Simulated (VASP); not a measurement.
# Mg2Ge (Fm-3m) in VASP: further runs

The runs below take Mg2Ge through elastic constants, with r2SCAN.

All numbers are computed with VASP 6.6.1; they aren't measurements. Logs are shortened: lines on timing, memory, paths and dates and some standing lists are left out, and cuts for length are marked.

### Step 1. The cell of the first run

The structure is cubic, space group Fm-3m (No. 225). Conventional cell: a = 6.330 Å, b = 6.330 Å, c = 6.330 Å, α = 90.00°, β = 90.00°, γ = 90.00°. Mg (site symmetry -43m) has 4 Ge at 2.74 Å and 6 Mg at 3.16 Å within 3.6 Å. Ge (site symmetry m-3m) has 8 Mg at 2.74 Å within 3.6 Å.

### Step 2. Elastic constants, r2SCAN

Contents of INCAR:

```
ALGO = Normal
EDIFF = 1E-8
ENCUT = 660
GGA_COMPAT = F
IBRION = 6
ISIF = 3
ISMEAR = 0
LASPH = T
LCHARG = T
LMIXTAU = T
LREAL = F
LWAVE = F
METAGGA = R2SCAN
NELM = 120
NFREE = 2
NSW = 1
POTIM = 0.015
PREC = Accurate
SIGMA = 0.01
```

Contents of KPOINTS:

```
k-points
0
Gamma
  6 6 6
```

Contents of POSCAR:

```
Mg2Ge
1.0
    0.0000000000      3.1647752040      3.1647752040
    3.1647752040      0.0000000000      3.1647752040
    3.1647752040      3.1647752040      0.0000000000
Mg Ge
2 1
Direct
    0.2500000000      0.2500000000      0.2500000000
    0.7500000000      0.7500000000      0.7500000000
    0.0000000000      0.0000000000      0.0000000000
```

Potentials or basis: VASP PAW PBE potentials, release 64 (Mg, Ge_d).

The run is started by

```bash
cat potpaw_PBE.64/Mg/POTCAR potpaw_PBE.64/Ge_d/POTCAR > POTCAR
mpirun -np 1 vasp_std > vasp.out
```

OUTCAR:

```text
EDIFF = 1E-8
   ENCUT = 660
   IBRION = 6
   ISIF = 3
   ISMEAR = 0
   LASPH = T
   LREAL = F
   METAGGA = R2SCAN
   NELM = 120
   NFREE = 2
   NSW = 1
   POTIM = 0.015
   PREC = Accurate

 ion  position               nearest neighbor table
   1  0.250  0.250  0.250-   3 2.74   3 2.74   3 2.74   3 2.74   2 3.16   2 3.16   2 3.16   2 3.16
                             2 3.16   2 3.16
   2  0.750  0.750  0.750-   3 2.74   3 2.74   3 2.74   3 2.74   1 3.16   1 3.16   1 3.16   1 3.16
                             1 3.16   1 3.16
   3  0.000  0.000  0.000-   1 2.74   2 2.74   2 2.74   2 2.74   2 2.74   1 2.74   1 2.74   1 2.74

  LATTYP: Found a face centered cubic cell.
 ALAT       =     6.3295504080

  Lattice vectors:

 A1 = (   0.0000000000,   3.1647752040,   3.1647752040)
 A2 = (   3.1647752040,   0.0000000000,   3.1647752040)
 A3 = (   3.1647752040,   3.1647752040,   0.0000000000)

Analysis of symmetry for initial positions (statically):
=====================================================================
 Subroutine PRICEL returns:
 Original cell was already a primitive cell.

 Routine SETGRP: Setting up the symmetry group for a
 face centered cubic supercell.

 Subroutine GETGRP returns: Found 48 space group operations
 (whereof 48 operations were pure point group operations)
 out of a pool of 48 trial point group operations.

The static configuration has the point symmetry O_h .

Analysis of symmetry for dynamics (positions and initial velocities):
=====================================================================
 Subroutine PRICEL returns:
 Original cell was already a primitive cell.

 Routine SETGRP: Setting up the symmetry group for a
 face centered cubic supercell.

 Subroutine GETGRP returns: Found 48 space group operations
 (whereof 48 operations were pure point group operations)
 out of a pool of 48 trial point group operations.

The dynamic configuration has the point symmetry O_h .

 Subroutine INISYM returns: Found 48 space group operations
 (whereof 48 operations are pure point group operations),
 and found     1 'primitive' translations

----------------------------------------------------------------------------------------

                                     Primitive cell

  volume of cell :      63.3955

  direct lattice vectors                    reciprocal lattice vectors
     0.000000000  3.164775204  3.164775204    -0.157989104  0.157989104  0.157989104
     3.164775204  0.000000000  3.164775204     0.157989104 -0.157989104  0.157989104
     3.164775204  3.164775204  0.000000000     0.157989104  0.157989104 -0.157989104

  length of vectors
     4.475668015  4.475668015  4.475668015     0.273645156  0.273645156  0.273645156

  position of ions in fractional coordinates (direct lattice)
     0.250000000  0.250000000  0.250000000
     0.750000000  0.750000000  0.750000000
     0.000000000  0.000000000  0.000000000

  ion indices of the primitive-cell ions
   primitive index   ion index
                 1           1
                 2           2
                 3           3

----------------------------------------------------------------------------------------

[... 116 lines left out ...]
  --------------------------------------------------------------------------------------
  -------------------------------------------------------------------------------------
  Total        0.2796226      0.2796226      0.2796226      0.0000000      0.0000000      0.0000000
  in kB        7.0668245      7.0668245      7.0668245      0.0000000      0.0000000      0.0000000
  external PRESSURE =       7.0668245 kB  Pullay stress =       0.0000000 kB
[... 92 lines left out ...]
  FREE ENERGIE OF THE ION-ELECTRON SYSTEM (eV)
  ---------------------------------------------------
  free  energy   TOTEN  =       -23.2010871586 eV

  energy  without entropy=      -23.2010871586  energy(sigma->0) =      -23.20108716

[... ionic steps 4 to 14 ...]

--------------------------------------- Ionic step       15  -------------------------------------------

 number of electron      17.9999996 magnetization

------------------------ aborting loop because EDIFF is reached ----------------------------------------
[... 69 lines left out ...]
--------------------------------------- Ionic step       17  -------------------------------------------

 number of electron      17.9999999 magnetization

 Free energy of the ion-electron system (eV)
  ---------------------------------------------------
  ext. energy  EPLUGINS =         0.00000000
  ---------------------------------------------------
  free energy    TOTEN  =       -23.21050304 eV

  energy without entropy =      -23.21050304  energy(sigma->0) =      -23.21050304

 E-fermi :   3.6258     XC(G=0):  -9.7326

 val. band max:        3.5606847119   @ k =   0.0000   0.0000   0.0000
 cond. band min:       3.9771886030   @ k =   0.5000   0.5000   0.0000
 fundamental gap:      0.4165038911
 Fermi energy:         3.6258046137

 k-point     1 :       0.0000    0.0000    0.0000
  band No.  band energies     occupation
      1     -20.6089      2.00000
      2     -20.6088      2.00000
      3     -20.6088      2.00000
      4     -20.5877      2.00000
      5     -20.5877      2.00000
      6      -6.6923      2.00000
      7       3.5603      2.00000
      8       3.5603      2.00000
      9       3.5607      2.00000
     10       5.3211      0.00000
     11       6.7694      0.00000
     12       6.7697      0.00000
     13       6.7697      0.00000
[... 354 lines left out ...]
  band No.  band energies     occupation
      1     -20.6086      2.00000
      2     -20.6072      2.00000
      3     -20.6066      2.00000
      4     -20.5879      2.00000
      5     -20.5870      2.00000
      6      -4.9799      2.00000
      7      -0.4286      2.00000
      8      -0.3163      2.00000
      9       2.0510      2.00000
     10       4.9733      0.00000
     11       8.4825      0.00000
     12       9.4932      0.00000
     13       9.7762      0.00000

 [... further k-points ...]

------------------------ aborting loop because EDIFF is reached ----------------------------------------

  FORCE on cell =-STRESS in cart. coord.  units (eV):
  Direction    XX          YY          ZZ          XY          YZ          ZX
  --------------------------------------------------------------------------------------
  -------------------------------------------------------------------------------------
  Total        0.2796148      0.2809512      0.2809512      0.0000000     -0.0000000     -0.0000000
  in kB        7.0666264      7.1004011      7.1004011      0.0000000     -0.0000000     -0.0000000
  external PRESSURE =       7.0891429 kB  Pullay stress =       0.0000000 kB
[... 18 lines left out ...]
  FREE ENERGIE OF THE ION-ELECTRON SYSTEM (eV)
  ---------------------------------------------------
  free  energy   TOTEN  =       -23.2105030376 eV

  energy  without entropy=      -23.2105030376  energy(sigma->0) =      -23.21050304

 INTERNAL STRAIN TENSORS FROM STRAINED CELLS
 ============================================

 INTERNAL STRAIN TENSOR FOR ION    1 for displacements in x,y,z  (eV/Angst):
          X           Y           Z          XY          YZ          ZX
  --------------------------------------------------------------------------------
  x    -0.00000    -0.00000    -0.00000     0.00000    -1.50492    -0.00000
  y     0.00000     0.00000     0.00000    -0.00000     0.00000    -1.50512
  z     0.00000     0.00000    -0.00000    -1.50499    -0.00000    -0.00000

 INTERNAL STRAIN TENSORS FROM DISPLACED ATOMS
 ============================================

 INTERNAL STRAIN TENSOR FOR ION    1 for displacements in x,y,z  (eV/Angst):
          X           Y           Z          XY          YZ          ZX
  --------------------------------------------------------------------------------
  x     0.00000    -0.00000    -0.00000     0.00000    -1.51072     0.00000
  y     0.00000     0.00000     0.00000     0.00000     0.00000    -1.51072
  z     0.00000     0.00000     0.00000    -1.51072     0.00000     0.00000

 INTERNAL STRAIN TENSOR FOR ION    3 for displacements in x,y,z  (eV/Angst):
          X           Y           Z          XY          YZ          ZX
  --------------------------------------------------------------------------------
  x     0.00000     0.00000     0.00000     0.00000     0.00000     0.00000
  y     0.00000     0.00000     0.00000     0.00000     0.00000     0.00000
  z     0.00000     0.00000     0.00000     0.00000     0.00000     0.00000

 Eigenvectors and eigenvalues of the dynamical matrix
 ----------------------------------------------------

   1 f  =    8.018727 THz    50.383147 2PiTHz  267.475938 cm-1    33.162775 meV
             X         Y         Z           dx          dy          dz
      1.582388  1.582388  1.582388    -0.021898    0.418789   -0.569330
      4.747163  4.747163  4.747163     0.021898   -0.418789    0.569330
      0.000000  0.000000  0.000000     0.000000   -0.000000    0.000000
[... 43 lines left out ...]
   9 f/i=    0.027720 THz     0.174171 2PiTHz    0.924647 cm-1     0.114642 meV
             X         Y         Z           dx          dy          dz
      1.582388  1.582388  1.582388    -0.053888   -0.060098    0.438154
      4.747163  4.747163  4.747163    -0.053888   -0.060098    0.438154
      0.000000  0.000000  0.000000    -0.093925   -0.104748    0.763686

--------------------------------------------------------------------------------------------------------

 ELASTIC MODULI CONTR FROM IONIC RELAXATION (kBar)
 Direction    XX          YY          ZZ          XY          YZ          ZX
 --------------------------------------------------------------------------------
 XX          -0.0000      0.0000     -0.0000      0.0000      0.0000      0.0000
 YY           0.0000     -0.0000     -0.0000      0.0000     -0.0000      0.0000
 ZZ          -0.0000     -0.0000     -0.0000      0.0000     -0.0000      0.0000
 XY           0.0000      0.0000      0.0000    -18.0403      0.0000      0.0000
 YZ           0.0000     -0.0000     -0.0000      0.0000    -18.0403      0.0000
 ZX           0.0000      0.0000      0.0000      0.0000      0.0000    -18.0403
 --------------------------------------------------------------------------------

 TOTAL ELASTIC MODULI (kBar)
 Direction    XX          YY          ZZ          XY          YZ          ZX
 --------------------------------------------------------------------------------
 XX        1286.8474    238.5165    238.5165     -0.0000      0.0000      0.0000
 YY         238.5165   1286.8474    238.5165     -0.0000      0.0000     -0.0000
 ZZ         238.5165    238.5165   1286.8474     -0.0000     -0.0000     -0.0000
 XY          -0.0000     -0.0000     -0.0000    505.0254      0.0000      0.0000
 YZ           0.0000      0.0000     -0.0000      0.0000    505.0254      0.0000
 ZX           0.0000     -0.0000     -0.0000      0.0000      0.0000    505.0254
 --------------------------------------------------------------------------------
```

Wall time 40 min (1 thread of Intel Xeon 6975P-C (Granite Rapids), shared host); peak memory 0.36 GiB.

What came out:

```yaml
Elastic_constants_C11_C12_C44: 129, 25, 51 GPa
Voigt_bulk_modulus: 60 GPa
Highest_phonon_frequency_at_Γ: 267 cm⁻¹
```

Phonon frequencies in cm⁻¹ (negative: imaginary):
```
              q point                       frequencies
(0.000, 0.000, 0.000)  -1 -1 -1 225 225 225 267 267 267
```

Elastic tensor in Voigt notation (GPa, in the Cartesian axes of the cell as first typed):
```
129  25  25   0   0   0
 25 129  25   0   0   0
 25  25 129   0   0   0
  0   0   0  51   0   0
  0   0   0   0  51   0
  0   0   0   0   0  51
```

Clamped-ion elastic tensor (GPa):
```
129  25  25   0   0   0
 25 129  25   0   0   0
 25  25 129   0   0   0
  0   0   0  52   0   0
  0   0   0   0  52   0
  0   0   0   0   0  52
```

On the elastic constants: the cell is under a pressure of 0.71 GPa, the mean of the first three numbers on the first "in kB" line of OUTCAR. By convention, VASP's IBRION = 6 tables give the curvature of the energy in logarithmic strain, while the moduli and stability follow from the slopes of stress against strain. In a stressed cell the two differ by the pressure in the nine constants of the upper-left block (C11, C12, …, C33). So 0.71 GPa was added to those nine, and the others, such as C44, are unchanged. The table in the OUTCAR excerpt is as VASP printed it.

Caveat: the PAW data sets were made with another functional, which shifts forces and pressure a little.

### Step 3. Elastic constants, r2SCAN

This run uses another cell than the first one, of 18.77 Å³/atom.

Contents of INCAR:

```
SYSTEM = Mg2Ge
ALGO = Normal
EDIFF = 1E-8
ENCUT = 660
GGA_COMPAT = .FALSE.
IBRION = 6
ISIF = 3
ISMEAR = 0
LASPH = .TRUE.
LCHARG = .FALSE.
LMIXTAU = .TRUE.
LREAL = .FALSE.
LWAVE = .FALSE.
METAGGA = R2SCAN
NBANDS = 16
NELM = 120
NFREE = 2
NSW = 1
POTIM = 0.015
PREC = Accurate
SIGMA = 0.01
```

Contents of KPOINTS:

```
k-points
0
G
  6 6 6
  0 0 0
```

Contents of POSCAR:

```
Mg2Ge
1.0
    0.0000000000      3.0419376838      3.0419376838
    3.0419376838      0.0000000000      3.0419376838
    3.0419376838      3.0419376838      0.0000000000
Mg Ge
2 1
Direct
    0.2500000000      0.2500000000      0.2500000000
    0.7500000000      0.7500000000      0.7500000000
    0.0000000000      0.0000000000      0.0000000000
```

Potentials or basis: VASP PAW PBE potentials, release 64 (Mg, Ge_d).

The run is started by

```bash
cat potpaw_PBE.64/Mg/POTCAR potpaw_PBE.64/Ge_d/POTCAR > POTCAR
mpirun -np 1 vasp_std > vasp.out
```

Wall time 40 min (1 thread of AMD EPYC 9R45 (Zen 5), shared host); peak memory 0.31 GiB.

It converged, with:

| Property | Result |
| --- | --- |
| Elastic constants C11, C12, C44 | 175, 53, 67 GPa |
| Voigt bulk modulus | 93 GPa |
| Highest phonon frequency at Γ | 310 cm⁻¹ |

Phonon frequencies in cm⁻¹ (negative: imaginary):
| q point | frequencies |
| --- | --- |
| (0.000, 0.000, 0.000) | -2 -2 -2 276 276 276 310 310 310 |

Elastic tensor in Voigt notation (GPa, in the Cartesian axes of the cell as first typed):
```
175  53  53   0   0   0
 53 175  53   0   0   0
 53  53 175   0   0   0
  0   0   0  67   0   0
  0   0   0   0  67   0
  0   0   0   0   0  67
```

Clamped-ion elastic tensor (GPa):
```
175  53  53   0   0   0
 53 175  53   0   0   0
 53  53 175   0   0   0
  0   0   0  76   0   0
  0   0   0   0  76   0
  0   0   0   0   0  76
```

On the elastic constants: here the cell is under a pressure of 9.7 GPa, so 9.7 GPa was added to the nine constants of the upper-left block (C11, C12, …, C33). That makes C11 175 GPa in place of 165, and the Voigt bulk modulus 93 GPa in place of 84.

Caveat: the cell is under stress, which shifts elastic constants; the PAW data sets were made with another functional, which shifts forces and pressure a little.
